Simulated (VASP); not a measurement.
Here is a VASP 6.6.1 calculation.

The input INCAR:

```
ALGO = Normal
EDIFF = 1E-6
ENCUT = 500
GGA = PS
GGA_COMPAT = False
ISIF = 2
ISMEAR = 0
IVDW = 13
LASPH = True
LCHARG = True
LELF = True
LREAL = False
LVHAR = True
LWAVE = False
NBANDS = 11
NELM = 120
PREC = Accurate
SIGMA = 0.1
```

File KPOINTS:

```
k-points
0
Gamma
  16 16 16
```

File POSCAR:

```
Hf
1.0
    0.0000000000      2.1365087124      2.1365087124
    2.1365087124      0.0000000000      2.1365087124
    2.1365087124      2.1365087124      0.0000000000
Hf
1
Direct
    0.0000000000      0.0000000000      0.0000000000
```

Potentials or basis: VASP PAW PBE potentials, release 64 (Hf_pv).

Launch:

```console
$ cat potpaw_PBE.64/Hf_pv/POTCAR > POTCAR
$ mpirun -np 1 vasp_std > vasp.out
```

Predict the band gap on the k mesh.

zero (bands 5 and 6 overlap by 1.89 eV).

What does it give for the pressure?

11.3 GPa.

Caveat: the cell stands under pressure; the PAW data sets were made with another functional, which shifts forces and pressure a little; spin-orbit coupling is left out, which moves the levels of the heavy elements.

The PBEsol+D4 single point behind this needed 14 s of wall time on one MPI rank of Intel Xeon 8481C. The host was shared, so the time is rough.
